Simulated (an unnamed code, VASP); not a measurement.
# Pt: VASP beside the unnamed code

```
Pt
1.0
     2.70829    0.00000    0.00000
    -1.35415    2.34545    0.00000
     0.00000    0.00000    9.35302
Pt
4
Cartesian
  1.3281 0.6518 3.5074
  1.3281 0.6518 8.1839
  0.0260 1.6936 1.1691
  0.0260 1.6936 5.8456
```

Change from the starting cell: mode 1 frozen in at -0.026 Å and mode 2 at -0.130 Å (largest displacements).

Alike in both runs: task single point; functional LDA; k mesh 18 × 18 × 6; occupations gaussian, width 0.15 eV; no spin polarisation.

```csv
,VASP,unnamed code
version,VASP 6.6.1,unnamed code
potentials or method,"VASP PAW LDA potentials, release 64 (Pt), cutoff 520 eV","scalar-relativistic, plane waves, PAW"
valence electrons in the cell,40,72
```

The unnamed code gave:

* gap on the k mesh at the Fermi level (eV): none
* pressure (GPa): 1.1
* traceless stress, the component that is largest in VASP (GPa): -2.71
* rms of the force components (eV/Å): 0.127

Task: What did VASP give for the same quantities?

Result: gap on the k mesh at the Fermi level (eV): none; pressure (GPa): 1.9; traceless stress, the component that is largest in VASP (GPa): -2.65; rms of the force components (eV/Å): 0.131.

LDA's correlation is that of Perdew and Zunger in VASP and of Perdew and Wang (1992) in the unnamed code. Atom by atom the forces differ by 0.005 eV/Å (rms over components). A gap of «none» marks a metal or a gap that the smearing closes. VASP's potentials hold 40 valence electrons a cell and the unnamed code's 72, so a difference there can come from the potentials and not from the codes.

Spin-orbit coupling is off throughout.

Run times:

- unnamed code: 18 s of wall time on 4 threads of an Arm Neoverse V1, started by `dft run input.yaml --threads 4 --pin off --max-ram 8192MiB --backend cpu --events-out ev --progress --plain --runs-dir out`.

Each run was timed once on a host shared with other jobs, which can slow it. A time includes anything else that the run computed. The unnamed code was a development build. These times show the scale of the cost.
